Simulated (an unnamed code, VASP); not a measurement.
## Two plane-wave programs on Rh

Contents of POSCAR:

```
Rh
1.0
    2.9199346398      0.0000000000      0.0000000000
   -1.4599673199      2.5287375754      0.0000000000
    0.0000000000      0.0000000000      4.6965065961
Rh
2
Direct
    0.6666666667      0.3333333333      0.7500000000
    0.3333333333      0.6666666667      0.2500000000
```

The input INCAR.step1:

```
SYSTEM = Rh
PREC     = Accurate       ! precision mode
ENCUT    = 520            ! plane-wave cutoff, eV
ISMEAR   = 0              ! smearing method
SIGMA    = 0.15           ! smearing width, eV
LREAL    = .FALSE.        ! projectors in reciprocal space
LASPH    = .TRUE.         ! aspherical terms in the spheres
NELM     = 100            ! most SCF steps
NBANDS   = 22             ! bands
GGA      = PE             ! functional
ALGO     = Normal         ! electronic algorithm
EDIFF    = 1E-4           ! SCF threshold, eV
LWAVE    = .TRUE.         ! write WAVECAR
LCHARG   = .FALSE.        ! write CHGCAR
```

The input INCAR.step2:

```
SYSTEM = Rh
PREC     = Accurate       ! precision mode
ENCUT    = 520            ! plane-wave cutoff, eV
EDIFF    = 1E-7           ! SCF threshold, eV
ISMEAR   = 0              ! smearing method
SIGMA    = 0.15           ! smearing width, eV
LREAL    = .FALSE.        ! projectors in reciprocal space
LASPH    = .TRUE.         ! aspherical terms in the spheres
NELM     = 100            ! most SCF steps
ALGO     = Normal         ! electronic algorithm
ISIF     = 2              ! what is computed and relaxed
LWAVE    = .FALSE.        ! write WAVECAR
LCHARG   = .TRUE.         ! write CHGCAR
METAGGA  = R2SCAN         ! meta-GGA
LMIXTAU  = .TRUE.       
LELF     = .TRUE.         ! ELF
LVHAR    = .TRUE.       
NBANDS   = 22             ! bands
ISTART   = 1
```

The input KPOINTS:

```
regular mesh
0
G
  24 24 14
  0 0 0
```

Input for the unnamed code:

```yaml
crystal:
  lattice:
    - [2.9199346398, 0.0, 0.0]
    - [-1.4599673199, 2.5287375754, 0.0]
    - [0.0, 0.0, 4.6965065961]
  atoms:
    - { symbol: Rh, position: [0.6666666667, 0.3333333333, 0.75] }
    - { symbol: Rh, position: [0.3333333333, 0.6666666667, 0.25] }
basis:
  ecutwfc: 500
kpoints:
  mp_grid: { grid: [24, 24, 14] }
hamiltonian:
  xc: r2scan
scf:
  occupations: { method: gaussian, width: 0.15 }
output:
  forces: true
  stress: true
  eigenvalues: true
```

Change from the starting cell: strain +0.080 along x and y, +0.080 along z, atoms carried along.

Alike in both runs: task single point; functional r2SCAN; k mesh 24 × 24 × 14; occupations gaussian, width 0.15 eV; no spin polarisation.

```csv
,VASP,unnamed code
version,VASP 6.6.1,unnamed code
potentials or method,"VASP PAW PBE potentials, release 64 (Rh_pv)","scalar-relativistic, plane waves, PAW"
plane-wave cutoff (eV),520,500
valence electrons in the cell,30,34
```

|  | VASP | unnamed code | unnamed code less VASP |
| --- | --- | --- | --- |
| gap on the k mesh at the Fermi level (eV) | none | none | - |
| pressure (GPa) | -34.6 | -35.0 | -0.33 |
| traceless stress, the component that is largest in VASP (GPa) | -0.61 | -0.63 | -0.021 |

VASP's potentials were made for PBE, not for r2SCAN. A gap of «none» marks a metal or a gap that the smearing closes. Both programs put the cell under strong tension, so it lies far from rest at this level. VASP's potentials hold 30 valence electrons a cell and the unnamed code's 34, so a difference there can come from the potentials and not from the codes.

Noted on VASP's run: the cell as given lies far from equilibrium.

Cost of the runs:

|  | unnamed code | VASP |
| --- | --- | --- |
| wall time | 9.3 s | not given |
| run on | 2 threads | 1 core |
| processor | Intel Xeon 6975P-C (Granite Rapids) | virtual AMD Turin |
| launch command | `dft run input.yaml --threads 2 --pin off --max-ram 5120MiB --backend cpu --events-out ev --progress --plain --runs-dir out` | `mpirun -np 1 vasp_std > vasp.out` |

Each run was timed once on a host shared with other jobs, which can slow it. A run may also have computed things that aren't shown. The unnamed code was a development build.
